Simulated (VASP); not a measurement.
# BN (P6_3mc) in VASP: notebook

Aim: see how the results for BN move with the level of theory and the settings. Levels: r2SCAN, HSE06. Tasks: single point.

All numbers are computed with VASP 6.6.1; they aren't measurements. Logs are shortened: lines on timing, memory, paths and dates and some standing lists are left out, and cuts for length are marked.

### 1 The cell of the first run

The structure is hexagonal, space group P6_3mc (No. 186). Conventional cell: a = 2.544 Å, b = 2.544 Å, c = 4.082 Å, α = 90.00°, β = 90.00°, γ = 120.00°. B (site symmetry 3m) has 4 N at 1.53 to 1.55 Å within 2.0 Å. N (site symmetry 3m) has 4 B at 1.53 to 1.55 Å within 2.0 Å.

### 2 Single point, r2SCAN (uniaxial z strain -3.0%)

File POSCAR:

```
BN
1.0
    2.5439499996      0.0000000000      0.0000000000
   -1.2719749998      2.2031253256      0.0000000000
    0.0000000000      0.0000000000      4.0815808813
B N
2 2
Direct
    0.3333333333      0.6666666667     -0.0000904068
    0.6666666667      0.3333333333      0.4999095932
    0.3333333333      0.6666666667      0.3750904068
    0.6666666667      0.3333333333      0.8750904068
```

File INCAR.step1:

```
SYSTEM = BN
PREC = Accurate
ENCUT = 1460
ISMEAR = 0
SIGMA = 0.01
LREAL = .False.
LASPH = .True.
NELM = 120
NBANDS = 16
GGA = PE
ALGO = Normal
EDIFF = 1E-5
LWAVE = .True.
LCHARG = .False.
GGA_COMPAT = .False.
```

File INCAR.step2:

```
SYSTEM = BN
PREC = Accurate
ENCUT = 1460
EDIFF = 1E-6
ISMEAR = 0
SIGMA = 0.01
LREAL = .False.
LASPH = .True.
NELM = 120
ALGO = Normal
ISIF = 2
LWAVE = .False.
LCHARG = .False.
METAGGA = R2SCAN
LMIXTAU = .True.
NBANDS = 16
ISTART = 1
GGA_COMPAT = .False.
```

File KPOINTS:

```
regular mesh
0
Gamma
  12 12 6
  0 0 0
```

Potentials or basis: VASP PAW PBE potentials, release 64 (B_h, N_h).

The run is started by

```console
cat potpaw_PBE.64/B_h/POTCAR potpaw_PBE.64/N_h/POTCAR > POTCAR
cp INCAR.step1 INCAR
mpirun -np 1 vasp_std > vasp.out
cp INCAR.step2 INCAR
mpirun -np 1 vasp_std > vasp.out
```

OUTCAR:

```text
SYSTEM = BN
   PREC = Accurate
   ENCUT = 1460
   EDIFF = 1E-6
   ISMEAR = 0
   LREAL = .False.
   LASPH = .True.
   NELM = 120
   ISIF = 2
   METAGGA = R2SCAN
   ISTART = 1

 ion  position               nearest neighbor table
   1  0.333  0.667  1.000-
   2  0.667  0.333  0.500-
   3  0.333  0.667  0.375-
   4  0.667  0.333  0.875-

  LATTYP: Found a hexagonal cell.
 ALAT       =     2.5439499996
 C/A-ratio  =     1.6044265343

  Lattice vectors:

 A1 = (   2.5439499996,   0.0000000000,   0.0000000000)
 A2 = (  -1.2719749998,   2.2031253256,   0.0000000000)
 A3 = (   0.0000000000,   0.0000000000,   4.0815808813)

Analysis of symmetry for initial positions (statically):
=====================================================================
 Subroutine PRICEL returns:
 Original cell was already a primitive cell.

 Routine SETGRP: Setting up the symmetry group for a
 hexagonal supercell.

 Subroutine GETGRP returns: Found 12 space group operations
 (whereof  6 operations were pure point group operations)
 out of a pool of 24 trial point group operations.

The static configuration has the point symmetry C_3v.
 The point group associated with its full space group is C_6v.

Analysis of symmetry for dynamics (positions and initial velocities):
=====================================================================
 Subroutine PRICEL returns:
 Original cell was already a primitive cell.

 Routine SETGRP: Setting up the symmetry group for a
 hexagonal supercell.

 Subroutine GETGRP returns: Found 12 space group operations
 (whereof  6 operations were pure point group operations)
 out of a pool of 24 trial point group operations.

The dynamic configuration has the point symmetry C_3v.
 The point group associated with its full space group is C_6v.

 Subroutine INISYM returns: Found 12 space group operations
 (whereof  6 operations are pure point group operations),
 and found     1 'primitive' translations

----------------------------------------------------------------------------------------

                                     Primitive cell

  volume of cell :      22.8758

[... 82 lines left out ...]
 SYSTEM =  BN
   PREC   = accura    normal or accurate (medium, high low for compatibility)
   ISTART =      1    job   : 0-new  1-cont  2-samecut
   ICHARG =      0    charge: 1-file 2-atom 10-const
   ISPIN  =      1    spin polarized calculation?
   LNONCOLLINEAR =      F non collinear calculations
   LSORBIT =      F    spin-orbit coupling
   LASPH  =      T    aspherical Exc in radial PAW
   ENCUT  = 1460.0 eV 107.31 Ry   10.36 a.u.   7.93  7.93 12.72*2*pi/ulx,y,z
   NELM   =    120;   NELMIN=  2; NELMDL=  0     # of ELM steps
   EDIFF  = 0.1E-05   stopping-criterion for ELM
   LREAL  =      F    real-space projection
   EDIFFG = 0.1E-04   stopping-criterion for IOM
   NSW    =      0    number of steps for IOM
   IBRION =     -1    ionic relax: 0-MD 1-quasi-New 2-CG
   NFREE  =      0    steps in history (QN), initial steepest desc. (CG)
   ISIF   =      2    stress and relaxation
   ISYM   =      2    0-nonsym 1-usesym 2-fastsym
   POTIM  = 0.5000    time-step for ionic-motion
   TEBEG  =    0.0;   TEEND  =   0.0 temperature during run
   PSTRESS=    0.0 pullay stress
   NELECT =      16.0000    total number of electrons
   NUPDOWN=      -1.0000    fix difference up-down
   EMIN   =  10.00;   EMAX   =-10.00  energy-range for DOS
   EFERMI =   0.00;   METHOD = LEGACY
   ISMEAR =     0;   SIGMA  =   0.01  broadening in eV -4-tet -1-fermi 0-gaus
   EFERMI_NEDOS =   21; number of points for ismear=-14 and -15
   IALGO  =     38    algorithm
   IMIX   =      4    mixing-type and parameters
     AMIX     =   0.40;   BMIX     =  1.00
     AMIX_MAG =   1.60;   BMIX_MAG =  1.00
  volume/ion in A,a.u.               =       5.72        38.59
  Fermi-wavevector in a.u.,A,eV,Ry     =   1.453191  2.746133 28.732303  2.111765
  Thomas-Fermi vector in A             =   2.570486
   LORBIT       =      0    0 simple, 1 ext, 2 COOP (PROOUT), +10 PAW based schemes
   METAGGA = R2SCAN    functional components
   LHFCALC =     F    Hartree Fock is set to
   AEXX    =    0.0000 exact exchange contribution
   IVDW    =     0    specifies the selected vdW correction
   LEPSILON=     F    determine dielectric tensor
   LRPA    =     F    only Hartree local field effects (RPA)
 non-spin polarized calculation
 Gauss-broadening in eV      SIGMA  =   0.01
  energy-cutoff  :     1460.00
  volume of cell :       22.88
 maximum number of plane-waves:      2928
 NGX is ok and might be reduce to    32

 number of electron      16.0000000 magnetization

 Free energy of the ion-electron system (eV)
  ---------------------------------------------------
  ext. energy  EPLUGINS =         0.00000000
  ---------------------------------------------------
  free energy    TOTEN  =       -38.25494124 eV

  energy without entropy =      -38.25494124  energy(sigma->0) =      -38.25494124

 E-fermi :   9.5707     XC(G=0): -13.9166

 val. band max:        9.5164003572   @ k =   0.0000   0.0000   0.0000
 cond. band min:      15.3621109760   @ k =   0.3333   0.3333   0.0000
 fundamental gap:      5.8457106188
 Fermi energy:         9.5707077938

 k-point     1 :       0.0000    0.0000    0.0000
  band No.  band energies     occupation
      1     -12.3028      2.00000
      2      -7.6290      2.00000
      3      -1.9933      2.00000
      4       7.0019      2.00000
      5       7.0019      2.00000
      6       9.3585      2.00000
[... 433 lines left out ...]
      3       0.0610      2.00000
      4       1.7754      2.00000
      5       3.2477      2.00000
      6       4.7381      2.00000
[... 8 lines left out ...]
     15      27.1567      0.00000
     16      27.6284      0.00000

 [... further k-points ...]
[... 5 lines left out ...]
  --------------------------------------------------------------------------------------
  -------------------------------------------------------------------------------------
  Total        0.2085714      0.2085714      4.9983105      0.0000000      0.0000000      0.0000000
  in kB       14.6079449     14.6079449    350.0722066      0.0000000      0.0000000      0.0000000
  external PRESSURE =     126.4293655 kB  Pullay stress =       0.0000000 kB

 VOLUME and BASIS-vectors are now :
 -----------------------------------------------------------------------------
  energy-cutoff  :     1460.00
  volume of cell :       22.88
      direct lattice vectors                 reciprocal lattice vectors
     2.543950000  0.000000000  0.000000000     0.393089487  0.226950321  0.000000000
    -1.271975000  2.203125326  0.000000000     0.000000000  0.453900642  0.000000000
     0.000000000  0.000000000  4.081580881     0.000000000  0.000000000  0.245003108

 POSITION                                       TOTAL-FORCE (eV/Angst)
 -----------------------------------------------------------------------------------
     -0.00000      1.46875      4.08121         0.000000      0.000000      0.000460
      1.27197      0.73438      2.04042        -0.000000      0.000000      0.000460
     -0.00000      1.46875      1.53096         0.000000     -0.000000     -0.000460
      1.27197      0.73438      3.57175        -0.000000      0.000000     -0.000460
 -----------------------------------------------------------------------------------
    total drift:                               -0.000000     -0.000000      0.005724

  FREE ENERGIE OF THE ION-ELECTRON SYSTEM (eV)
  ---------------------------------------------------
  free  energy   TOTEN  =       -38.2549412379 eV

  energy  without entropy=      -38.2549412379  energy(sigma->0) =      -38.25494124
```

Wall time 10 min (1 thread of AMD EPYC 7R43 (Zen 3), shared host); peak memory 0.26 GiB.

Results:

| Quantity | Value |
| --- | --- |
| Free energy | -38.2549 eV |
| Pressure | 12.6 GPa |
| Band gap on the k mesh | 5.85 eV (least direct gap 8.93 eV) |

Caveat: the cell differs from its parent crystal (uniaxial z strain -3.0%); the stress differs along the axes, from 1 to 35 GPa; the structure was generated, so it needn't be the stable form of BN; the PAW data sets were made with another functional, which shifts forces and pressure a little. A k mesh can miss the band edges.

### 3 Single point, HSE06 (uniaxial z strain +2.0%)

File POSCAR:

```
BN
1.0
    2.5439499996      0.0000000000      0.0000000000
   -1.2719749998      2.2031253256      0.0000000000
    0.0000000000      0.0000000000      4.2919716483
B N
2 2
Direct
    0.3333333333      0.6666666667     -0.0001346901
    0.6666666667      0.3333333333      0.4998653099
    0.3333333333      0.6666666667      0.3751346901
    0.6666666667      0.3333333333      0.8751346901
```

File INCAR.step1:

```
SYSTEM = BN
PREC = Accurate ; ENCUT = 520
EDIFF = 1E-5 ; ISMEAR = 0
SIGMA = 0.01 ; LREAL = .FALSE.
LASPH = .TRUE. ; NELM = 60
ALGO = Normal ; ISIF = 2
LWAVE = .TRUE. ; NBANDS = 16
GGA = PE
```

File INCAR.step2:

```
SYSTEM = BN
PREC = Accurate ; ENCUT = 520
EDIFF = 1E-6 ; ISMEAR = 0
SIGMA = 0.01 ; LREAL = .FALSE.
LASPH = .TRUE. ; NELM = 60
ALGO = Normal ; ISIF = 2
LWAVE = .FALSE. ; LCHARG = .TRUE.
GGA = PE ; LHFCALC = .TRUE.
HFSCREEN = 0.2079 ; PRECFOCK = Normal
LELF = .TRUE. ; LVHAR = .TRUE.
NBANDS = 16 ; ISTART = 1
```

File KPOINTS:

```
regular mesh
0
G
  9 9 4
  0 0 0
```

Potentials or basis: VASP PAW PBE potentials, release 64 (B, N).

The run is started by

```console
cat potpaw_PBE.64/B/POTCAR potpaw_PBE.64/N/POTCAR > POTCAR
cp INCAR.step1 INCAR
mpirun -np 1 vasp_std > vasp.out
cp INCAR.step2 INCAR
mpirun -np 1 vasp_std > vasp.out
```

Wall time 76 min (1 thread of Intel Xeon Platinum 8259CL at 2.50GHz (Skylake/Cascade Lake), shared host); peak memory 0.26 GiB.

It converged, with:

* Free energy: -40.5393 eV
* Pressure: -11.2 GPa
* Largest force: 0.017 eV/Å
* Band gap on the k mesh: 6.52 eV (least direct gap 9.52 eV)

Forces in eV/Å, atoms in the order of the input:
```
B    0.000  0.000  0.017
B    0.000  0.000  0.017
N    0.000  0.000 -0.017
N    0.000  0.000 -0.017
```

Stress tensor (GPa, compression positive):
```
 -4.78   0.00   0.00
  0.00  -4.78   0.00
  0.00   0.00 -24.10
```

Levels at points of the mesh, in eV from the valence-band top:
| k point | band 4 | band 5 | band 6 | band 7 | band 8 | band 9 | band 10 | band 11 | band 12 | band 13 |
| --- | --- | --- | --- | --- | --- | --- | --- | --- | --- | --- |
| (0.00, 0.00, 0.00) | -2.10 | -2.10 | -0.27 | 0.00 | 0.00 | 9.52 | 10.21 | 10.21 | 11.41 | 12.58 |
| (0.00, 0.00, 0.50) | -6.27 | -1.15 | -1.15 | -1.15 | -1.15 | 11.31 | 11.31 | 11.77 | 11.77 | 11.77 |

Caveat: the cell differs from its parent crystal (uniaxial z strain +2.0%); the stress differs along the axes, from -24 to -5 GPa; the structure was generated, so it needn't be the stable form of BN; the PAW data sets were made with another functional, which shifts forces and pressure a little. A k mesh can miss the band edges.

### 4 Single point, r2SCAN (uniaxial z strain +2.0%)

POSCAR is that of step 3.

File INCAR.step1:

```
SYSTEM = BN
PREC = Accurate ; ENCUT = 1460
ISMEAR = 0 ; SIGMA = 0.01
LREAL = .FALSE. ; LASPH = .TRUE.
NELM = 120 ; NBANDS = 16
GGA = PE ; ALGO = Normal
EDIFF = 1E-5 ; LWAVE = .TRUE.
LCHARG = .FALSE. ; GGA_COMPAT = .FALSE.
```

File INCAR.step2:

```
SYSTEM = BN
PREC = Accurate ; ENCUT = 1460
EDIFF = 1E-6 ; ISMEAR = 0
SIGMA = 0.01 ; LREAL = .FALSE.
LASPH = .TRUE. ; NELM = 120
ALGO = Normal ; ISIF = 2
LWAVE = .FALSE. ; LCHARG = .FALSE.
METAGGA = R2SCAN ; LMIXTAU = .TRUE.
NBANDS = 16 ; ISTART = 1
GGA_COMPAT = .FALSE.
```

File KPOINTS:

```
Automatic mesh
0
G
  12 12 6
  0 0 0
```

Potentials or basis: VASP PAW PBE potentials, release 64 (B_h, N_h).

The run is started by

```console
cat potpaw_PBE.64/B_h/POTCAR potpaw_PBE.64/N_h/POTCAR > POTCAR
cp INCAR.step1 INCAR
mpirun -np 1 vasp_std > vasp.out
cp INCAR.step2 INCAR
mpirun -np 1 vasp_std > vasp.out
```

Wall time 2.9 min (1 thread of Intel Xeon Platinum 8488C (Sapphire Rapids), shared host); peak memory 0.3 GiB.

It converged, with:

```yaml
Free_energy: -38.2998 eV
Pressure: -7.8 GPa
Band_gap_on_the_k_mesh: 5.73 eV (least direct gap 8.51 eV)
```

Stress tensor (GPa, compression positive):
```
 -1.58   0.00   0.00
  0.00  -1.58   0.00
  0.00   0.00 -20.12
```

Levels at points of the mesh, in eV from the valence-band top:
```csv
k point,band 6,band 7,band 8,band 9,band 10,band 11
"(0.00, 0.00, 0.00)",-0.30,0.00,0.00,8.51,9.21,9.21
"(0.50, 0.00, 0.00)",-4.97,-4.35,-2.24,7.44,8.43,11.47
"(0.00, 0.00, 0.50)",-1.10,-1.10,-1.10,10.34,10.34,10.73
"(0.50, 0.00, 0.50)",-3.80,-3.72,-3.72,7.06,7.06,10.48
```

Caveat: the cell differs from its parent crystal (uniaxial z strain +2.0%); the stress differs along the axes, from -20 to -2 GPa; the structure was generated, so it needn't be the stable form of BN; the PAW data sets were made with another functional, which shifts forces and pressure a little.

### 5 Single point, r2SCAN (uniaxial z strain -2.0%)

File POSCAR:

```
BN
1.0
    2.5439499996      0.0000000000      0.0000000000
   -1.2719749998      2.2031253256      0.0000000000
    0.0000000000      0.0000000000      4.1236590347
B N
2 2
Direct
    0.3333333333      0.6666666667      0.0001020310
    0.6666666667      0.3333333333      0.5001020310
    0.3333333333      0.6666666667      0.3748979690
    0.6666666667      0.3333333333      0.8748979690
```

File INCAR.step1:

```
ALGO = Normal ; EDIFF = 1E-5
ENCUT = 1460 ; GGA = PE
GGA_COMPAT = False ; ISMEAR = 0
LASPH = True ; LCHARG = False
LREAL = False ; LWAVE = True
NBANDS = 16 ; NELM = 120
PREC = Accurate ; SIGMA = 0.01
```

File INCAR.step2:

```
ALGO = Normal ; EDIFF = 1E-6
ENCUT = 1460 ; GGA_COMPAT = False
ISIF = 2 ; ISMEAR = 0
ISTART = 1 ; LASPH = True
LCHARG = False ; LMIXTAU = True
LREAL = False ; LWAVE = False
METAGGA = R2SCAN ; NBANDS = 16
NELM = 120 ; PREC = Accurate
SIGMA = 0.01
```

File KPOINTS:

```
k-points
0
Gamma
  12 12 6
```

The run is started by

```console
cat potpaw_PBE.64/B_h/POTCAR potpaw_PBE.64/N_h/POTCAR > POTCAR
cp INCAR.step1 INCAR
mpirun -np 1 vasp_std > vasp.out
cp INCAR.step2 INCAR
mpirun -np 1 vasp_std > vasp.out
```

It took 4.8 min on 1 thread of Intel Xeon Platinum 8375C at 2.90GHz (Ice Lake), shared host; peak memory 0.3 GiB.

It converged, with:

- Free energy: -38.2976 eV
- Pressure: 7.9 GPa
- Band gap on the k mesh: 5.80 eV (least direct gap 8.96 eV)

Stress tensor (GPa, compression positive):
```
 0.73  0.00  0.00
 0.00  0.73  0.00
 0.00  0.00 22.37
```

Levels at points of the mesh, in eV from the valence-band top:
| k point | band 6 | band 7 | band 8 | band 9 | band 10 | band 11 |
| --- | --- | --- | --- | --- | --- | --- |
| (0.00, 0.00, 0.00) | -0.20 | 0.00 | 0.00 | 9.00 | 9.00 | 10.06 |
| (0.50, 0.00, 0.00) | -5.40 | -4.66 | -2.15 | 7.18 | 8.84 | 11.39 |
| (0.00, 0.00, 0.50) | -1.34 | -1.34 | -1.34 | 10.17 | 10.17 | 10.69 |
| (0.50, 0.00, 0.50) | -4.04 | -3.67 | -3.67 | 7.35 | 7.35 | 11.01 |

Caveat: the cell differs from its parent crystal (uniaxial z strain -2.0%); the stress differs along the axes, from 1 to 22 GPa; the structure was generated, so it needn't be the stable form of BN; the PAW data sets were made with another functional, which shifts forces and pressure a little. A k mesh can miss the band edges.

### 6 Overview

| level | potentials or basis | cell | k mesh | cutoff (eV) | grid for exact exchange (PRECFOCK) | share of exact exchange | screening parameter | gap on the mesh (eV) | pressure (GPa) |
| --- | --- | --- | --- | --- | --- | --- | --- | --- | --- |
| r2SCAN | VASP PAW PBE potentials, release 64 (B_h, N_h) | a = 2.544, b = 2.544, c = 4.082 Å, angles 90.0, 90.0, 120.0°, 4 atoms, atomic positions A | 12 × 12 × 6 | 1460 | - | - | - | 5.85 | 12.6 |
| HSE06 | VASP PAW PBE potentials, release 64 (B, N) | a = 2.544, b = 2.544, c = 4.292 Å, angles 90.0, 90.0, 120.0°, 4 atoms, atomic positions A | 9 × 9 × 4 | 520 | Normal | 0.25 | 0.2079 1/Å | 6.52 | -11.2 |
| r2SCAN | VASP PAW PBE potentials, release 64 (B_h, N_h) | a = 2.544, b = 2.544, c = 4.292 Å, angles 90.0, 90.0, 120.0°, 4 atoms, atomic positions A | 12 × 12 × 6 | 1460 | - | - | - | 5.73 | -7.8 |
| r2SCAN | VASP PAW PBE potentials, release 64 (B_h, N_h) | a = 2.544, b = 2.544, c = 4.124 Å, angles 90.0, 90.0, 120.0°, 4 atoms, atomic positions B | 12 × 12 × 6 | 1460 | - | - | - | 5.80 | 7.9 |

Alike in all rows: task single point; no spin polarisation; smearing gaussian 0.01 eV.

Caveats: the structure was generated, so it needn't be the stable form of BN; the PAW data sets were made with another functional, which shifts forces and pressure a little; the stress differs along the axes, from 1 to 35 GPa (at least some runs); the stress differs along the axes, from -24 to -5 GPa (at least some runs); the stress differs along the axes, from -20 to -2 GPa (at least some runs); the stress differs along the axes, from 1 to 22 GPa (at least some runs).

Total energies depend on the potentials used, so only differences within one code and one set of settings carry meaning.
